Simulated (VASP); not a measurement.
# Al (Im-3m) in VASP: notebook, part 2 of 2

VASP 6.6.1. Earlier steps stand in the parts before.

**3. Electric field gradients, PBEsol**

INCAR reads:

```
  PREC = Accurate
  ENCUT = 520
  EDIFF = 1E-8
  ISMEAR = -1
  SIGMA = 0.05
  LREAL = F
  LASPH = T
  NELM = 60
  ALGO = Normal
  ISIF = 2
  LWAVE = F
  LCHARG = F
  GGA = PS
  LEFG = T
  NBANDS = 8
```

KPOINTS reads:

```
Automatic mesh
0
Gamma
  19 19 19
```

POSCAR reads:

```
Al
1.0
   -1.6177882346      1.6177882346      1.6177882346
    1.6177882346     -1.6177882346      1.6177882346
    1.6177882346      1.6177882346     -1.6177882346
Al
1
Direct
    0.0000000000      0.0000000000      0.0000000000
```

Potentials or basis: VASP PAW PBE potentials, release 64 (Al).

The run is started by

```sh
$ cat potpaw_PBE.64/Al/POTCAR > POTCAR
$ mpirun -np 1 vasp_std > vasp.out
```

OUTCAR:

```text
PREC = Accurate
   ENCUT = 520
   EDIFF = 1E-8
   ISMEAR = -1
   LREAL = F
   LASPH = T
   NELM = 60
   ISIF = 2
   GGA = PS

 ion  position               nearest neighbor table
   1  0.000  0.000  0.000-

  LATTYP: Found a body centered cubic cell.
 ALAT       =     3.2355764692

  Lattice vectors:

 A1 = (  -1.6177882346,   1.6177882346,   1.6177882346)
 A2 = (   1.6177882346,  -1.6177882346,   1.6177882346)
 A3 = (   1.6177882346,   1.6177882346,  -1.6177882346)

Analysis of symmetry for initial positions (statically):
=====================================================================
 Subroutine PRICEL returns:
 Original cell was already a primitive cell.

 Routine SETGRP: Setting up the symmetry group for a
 body centered cubic supercell.

 Subroutine GETGRP returns: Found 48 space group operations
 (whereof 48 operations were pure point group operations)
 out of a pool of 48 trial point group operations.

The static configuration has the point symmetry O_h .

Analysis of symmetry for dynamics (positions and initial velocities):
=====================================================================
 Subroutine PRICEL returns:
 Original cell was already a primitive cell.

 Routine SETGRP: Setting up the symmetry group for a
 body centered cubic supercell.

 Subroutine GETGRP returns: Found 48 space group operations
 (whereof 48 operations were pure point group operations)
 out of a pool of 48 trial point group operations.

The dynamic configuration has the point symmetry O_h .

 Subroutine INISYM returns: Found 48 space group operations
 (whereof 48 operations are pure point group operations),
 and found     1 'primitive' translations

----------------------------------------------------------------------------------------

                                     Primitive cell

  volume of cell :      16.9366

  direct lattice vectors                    reciprocal lattice vectors
    -1.617788235  1.617788235  1.617788235     0.000000000  0.309063936  0.309063936
     1.617788235 -1.617788235  1.617788235     0.309063936  0.000000000  0.309063936
     1.617788235  1.617788235 -1.617788235     0.309063936  0.309063936  0.000000000

  length of vectors
     2.802091418  2.802091418  2.802091418     0.437082410  0.437082410  0.437082410

  position of ions in fractional coordinates (direct lattice)
     0.000000000  0.000000000  0.000000000

  ion indices of the primitive-cell ions
   primitive index   ion index
                 1           1

----------------------------------------------------------------------------------------

 KPOINTS: Automatic mesh

Automatic generation of k-mesh.
 Grid dimensions read from file:
 generate k-points for:   19   19   19

 Generating k-lattice:

  Cartesian coordinates                     Fractional coordinates (reciprocal lattice)
     0.000000000  0.016266523  0.016266523     0.052631579  0.000000000  0.000000000
[... 60 lines left out ...]
   LREAL  =      F    real-space projection
   EDIFFG = 0.1E-06   stopping-criterion for IOM
   NSW    =      0    number of steps for IOM
   IBRION =     -1    ionic relax: 0-MD 1-quasi-New 2-CG
   NFREE  =      0    steps in history (QN), initial steepest desc. (CG)
   ISIF   =      2    stress and relaxation
   ISYM   =      2    0-nonsym 1-usesym 2-fastsym
   POTIM  = 0.5000    time-step for ionic-motion
   TEBEG  =    0.0;   TEEND  =   0.0 temperature during run
   PSTRESS=    0.0 pullay stress
   NELECT =       3.0000    total number of electrons
   NUPDOWN=      -1.0000    fix difference up-down
   EMIN   =  10.00;   EMAX   =-10.00  energy-range for DOS
   EFERMI =   0.00;   METHOD = LEGACY
   ISMEAR =    -1;   SIGMA  =   0.05  broadening in eV -4-tet -1-fermi 0-gaus
   EFERMI_NEDOS =   21; number of points for ismear=-14 and -15
   IALGO  =     38    algorithm
   IMIX   =      4    mixing-type and parameters
     AMIX     =   0.40;   BMIX     =  1.00
     AMIX_MAG =   1.60;   BMIX_MAG =  1.00
  volume/ion in A,a.u.               =      16.94       114.29
  Fermi-wavevector in a.u.,A,eV,Ry     =   0.919405  1.737424 11.501083  0.845306
  Thomas-Fermi vector in A             =   2.044595
   LORBIT       =      0    0 simple, 1 ext, 2 COOP (PROOUT), +10 PAW based schemes
   GGA     = PS    functional components
   LHFCALC =     F    Hartree Fock is set to
   AEXX    =    0.0000 exact exchange contribution
   IVDW    =     0    specifies the selected vdW correction
   LEPSILON=     F    determine dielectric tensor
   LRPA    =     F    only Hartree local field effects (RPA)
 non-spin polarized calculation
  energy-cutoff  :      520.00
  volume of cell :       16.94
 maximum number of plane-waves:       469
 NGX is ok and might be reduce to    24
   NGX = 11   NGY = 11   NGZ = 11

 number of electron       3.0000000 magnetization

 Free energy of the ion-electron system (eV)
  ---------------------------------------------------
  ext. energy  EPLUGINS =         0.00000000
  ---------------------------------------------------
  free energy    TOTEN  =        -3.99476593 eV

  energy without entropy =       -3.99126809  energy(sigma->0) =       -3.99301701

 E-fermi :   7.6974     XC(G=0): -10.1657

 val. band max:        7.6507264417   @ k =  -0.3684  -0.4211   0.1053
 cond. band min:       7.7016022385   @ k =   0.2632   0.1579   0.1053
 fundamental gap:      0.0508757968
 Fermi energy:         7.6974265793

 k-point     1 :       0.0000    0.0000    0.0000
  band No.  band energies     occupation
      1      -3.2654      2.00000
      2      20.7668      0.00000
      3      20.7668      0.00000
      4      20.7668      0.00000
      5      21.9821      0.00000
      6      21.9821      0.00000
      7      21.9821      0.00000
      8      23.7653      0.00000
[... 243 lines left out ...]
 k-point    24 :       0.3158    0.1053    0.0000
  band No.  band energies     occupation
      1       0.7541      2.00000
      2       7.8628      0.07065
      3      13.2768      0.00000
      4      15.9320      0.00000
      5      19.2128      0.00000
      6      21.6024      0.00000
      7      24.8254      0.00000
      8      28.5754      0.00000

 [... further k-points ...]
[... 5 lines left out ...]
  --------------------------------------------------------------------------------------
  -------------------------------------------------------------------------------------
  Total       -0.1484919     -0.1484919     -0.1484919      0.0000000      0.0000000     -0.0000000
  in kB      -14.0471503    -14.0471503    -14.0471503      0.0000000      0.0000000     -0.0000000
  external PRESSURE =     -14.0471503 kB  Pullay stress =       0.0000000 kB

 VOLUME and BASIS-vectors are now :
 -----------------------------------------------------------------------------
  energy-cutoff  :      520.00
  volume of cell :       16.94
      direct lattice vectors                 reciprocal lattice vectors
    -1.617788235  1.617788235  1.617788235     0.000000000  0.309063936  0.309063936
     1.617788235 -1.617788235  1.617788235     0.309063936  0.000000000  0.309063936
     1.617788235  1.617788235 -1.617788235     0.309063936  0.309063936  0.000000000

 POSITION                                       TOTAL-FORCE (eV/Angst)
 -----------------------------------------------------------------------------------
      0.00000      0.00000      0.00000         0.000000     -0.000000     -0.000000
 -----------------------------------------------------------------------------------
    total drift:                               -0.000000      0.000000      0.000000

  FREE ENERGIE OF THE ION-ELECTRON SYSTEM (eV)
  ---------------------------------------------------
  free  energy   TOTEN  =        -3.9947659255 eV

  energy  without entropy=       -3.9912680876  energy(sigma->0) =       -3.99301701

 Electric field gradients (V/A^2)
---------------------------------------------------------------------
 ion       V_xx      V_yy      V_zz      V_xy      V_xz      V_yz
---------------------------------------------------------------------
   1       0.000    -0.000    -0.000     0.000     0.000     0.000
---------------------------------------------------------------------

 Electric field gradients after diagonalization (V/A^2)
 (convention: |V_zz| > |V_xx| > |V_yy|)
----------------------------------------------------------------------
 ion       V_xx      V_yy      V_zz     asymmetry (V_yy - V_xx)/ V_zz
----------------------------------------------------------------------
   1      -0.000    -0.000     0.000       0.000
----------------------------------------------------------------------

           NMR quadrupolar parameters

 Cq : quadrupolar parameter    Cq=e*Q*V_zz/h
 eta: asymmetry parameters     (V_yy - V_xx)/ V_zz
 Q  : nuclear electric quadrupole moment in mb (millibarn)
----------------------------------------------------------------------
 ion       Cq(MHz)       eta       Q (mb)
----------------------------------------------------------------------
   1       0.000       0.000       1.000
----------------------------------------------------------------------
```

stdout:

```text
POSCAR found type information on POSCAR Al
 POSCAR found :  1 types and       1 ions
 scaLAPACK will be used
 -----------------------------------------------------------------------------
|                                                                             |
|                                                                             |
|     You enforced a specific xc type in the INCAR file but a different       |
|     I HOPE YOU KNOW WHAT YOU ARE DOING!                                     |
|                                                                             |
 -----------------------------------------------------------------------------

 LDA part: xc-table for (Slater+PW92), standard interpolation
 POSCAR, INCAR and KPOINTS ok, starting setup
 FFT: planning ... GRIDC
 FFT: planning ... GRID_SOFT
 FFT: planning ... GRID
 WAVECAR not read
 entering main loop
ion   1
```

Run time: 12 s. Hardware: 1 thread of Intel Xeon Platinum 8488C (Sapphire Rapids), shared host; peak memory 0.14 GiB.

Results:

| Property | Result |
| --- | --- |
| Free energy | -3.9948 eV |
| Pressure | -1.4 GPa |

Levels at points of the mesh, in eV from the Fermi level:
```tsv
k point	band 1	band 2	band 3	band 4
(0.00, 0.00, 0.00)	-10.96	13.07	13.07	13.07
```

Caveat: without QUAD_EFG the Cq values of the log hold for a quadrupole moment of 1 mb, not for the nuclei; the PAW data sets were made with another functional, which shifts forces and pressure a little.
